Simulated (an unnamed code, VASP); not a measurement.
## Te2Mo: VASP beside the unnamed code

```
Te Mo
1.0
     3.56126    0.00000    0.00000
    -1.78063    3.08414    0.00000
     0.00000    0.00000   18.31237
Te Mo
2 1
Direct
  0.33333 0.66667 0.90231
  0.33333 0.66667 0.09769
  0.00000 0.00000 0.00000
```

Change from the starting cell: strain along c alone, the other axes held, atoms relaxed: +4.5 %.

Alike in both runs: functional r2SCAN; k mesh 12 × 12 × 2; occupations gaussian, width 0.02 eV; no spin polarisation.

The unnamed code relaxed the structure, and its values are those at the end. VASP's run is a single point on that final structure, the one shown.

```csv
,VASP,unnamed code
version,VASP 6.6.1,unnamed code
potentials or method,"VASP PAW PBE potentials, release 64 (Te, Mo_sv)","scalar-relativistic, plane waves, PAW"
plane-wave cutoff (eV),520,500
valence electrons in the cell,26,46
```

```tsv
	VASP	unnamed code	unnamed code less VASP
gap on the k mesh at the Fermi level (eV)	1.12	1.12	-0.002
least direct gap on the mesh (eV)	1.12	1.12	-0.002
rms of the force components (eV/Å)	0.013	0.001	-0.0120
```

VASP's potentials were made for PBE, not for r2SCAN. With one functional, cell and mesh, what is left measures potentials, basis and numerics. VASP's potentials hold 26 valence electrons a cell and the unnamed code's 46, so a difference there can come from the potentials and not from the codes. The unnamed code's warnings: stress scf threshold loose.

Neither program's run includes spin-orbit coupling.

Cost of the runs:

- unnamed code: 5.7 min of wall time on 1 thread of an Intel Xeon at 2.5 GHz (Skylake/Cascade Lake), started by `dft run input.yaml --threads 1 --pin off --max-ram 2560MiB --backend cpu --events-out ev --progress --plain --runs-dir out`.

Each run was timed once on a host shared with other jobs, which can slow it. The unnamed code's time covers its whole relaxation, of 5 steps. The unnamed code was a development build. These times show the scale of the cost.
